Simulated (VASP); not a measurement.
A run of VASP 6.6.1:

The input POSCAR:

```
NaH
1.0
   -0.3595547457      2.3970316378      2.5648238524
    2.3970316378     -0.3595547457      2.5648238524
    2.0374768921      2.0374768921      0.0000000000
Na H
1 1
Direct
    0.0000000000      0.0000000000      0.0000000000
    0.5000000000      0.5000000000      0.5000000000
```

Contents of INCAR.step1:

```
PREC = Accurate
ENCUT = 520
ISMEAR = -1
SIGMA = 0.2
LREAL = False
LASPH = True
NELM = 100
NBANDS = 11
GGA = PE
ALGO = Normal
EDIFF = 1E-4
LWAVE = True
LCHARG = False
```

Contents of INCAR.step2:

```
PREC = Accurate
ENCUT = 520
EDIFF = 1E-6
ISMEAR = -1
SIGMA = 0.2
LREAL = False
LASPH = True
NELM = 100
ALGO = Normal
ISIF = 2
LWAVE = False
LCHARG = True
METAGGA = R2SCAN
LMIXTAU = True
LELF = True
LVHAR = True
NBANDS = 11
ISTART = 1
```

File KPOINTS:

```
regular mesh
0
Gamma
  8 8 8
```

Potentials or basis: VASP PAW PBE potentials, release 64 (Na_pv, H).

The run is started by

```console
$ cat potpaw_PBE.64/Na_pv/POTCAR potpaw_PBE.64/H/POTCAR > POTCAR
$ cp INCAR.step1 INCAR
$ mpirun -np 1 vasp_std > vasp.out
$ cp INCAR.step2 INCAR
$ mpirun -np 1 vasp_std > vasp.out
```

Hardware: 1 thread of AMD EPYC 7R13 Processor (Zen 3) (shared host).

Q: How long does it take, and how much memory?

A: It took 110 s on 1 thread of AMD EPYC 7R13 Processor (Zen 3), on a shared host, peak memory 0.13 GiB. Counts: k points 95.
